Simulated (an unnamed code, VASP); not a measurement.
## Ag in VASP and in the unnamed code

```
Ag
1.0
     0.00000    2.04310    2.01245
     2.04310    0.00000    2.01245
     2.04310    2.04310    0.00000
Ag
1
Direct
  0.00000 0.00000 0.00000
```

Change from the starting cell: strain +0.000 along x and y, -0.015 along z, atoms carried along.

Alike in both runs: task single point; functional r2SCAN; k mesh 20 × 20 × 20; occupations gaussian, width 0.15 eV; no spin polarisation.

|  | VASP | unnamed code |
| --- | --- | --- |
| version | VASP 6.6.1 | unnamed code |
| potentials or method | VASP PAW PBE potentials, release 64 (Ag) | scalar-relativistic, plane waves, PAW |
| plane-wave cutoff (eV) | 520 | 500 |
| valence electrons in the cell | 11 | 19 |

The unnamed code gave:

```
gap on the k mesh at the Fermi level (eV)                     : none
pressure (GPa)                                                : 3.2
traceless stress, the component that is largest in VASP (GPa) : 0.37
```

Q: What did VASP give for the same quantities?

A: gap on the k mesh at the Fermi level (eV): none; pressure (GPa): 3.4; traceless stress, the component that is largest in VASP (GPa): 0.38.

VASP's potentials were made for PBE, not for r2SCAN. A gap of «none» marks a metal or a gap that the smearing closes. With one functional, cell and mesh, what is left measures potentials, basis and numerics. VASP's potentials hold 11 valence electrons a cell and the unnamed code's 19, so a difference there can come from the potentials and not from the codes.

Time and hardware:

|  | VASP | unnamed code |
| --- | --- | --- |
| wall time | not given | 10 s |
| run on | 1 core | 1 thread |
| processor | Intel Xeon 6975P-C (Granite Rapids) | Intel Xeon Platinum 8488C (Sapphire Rapids) |
| launch command | `mpirun -np 1 vasp_std > vasp.out` | `dft run input.yaml --threads 1 --pin off --max-ram 2560MiB --backend cpu --events-out ev --progress --plain --runs-dir out` |

Each time is that of a single run on a host shared with other jobs, which can slow it. A run may also have computed things that aren't shown. The unnamed code was a development build.
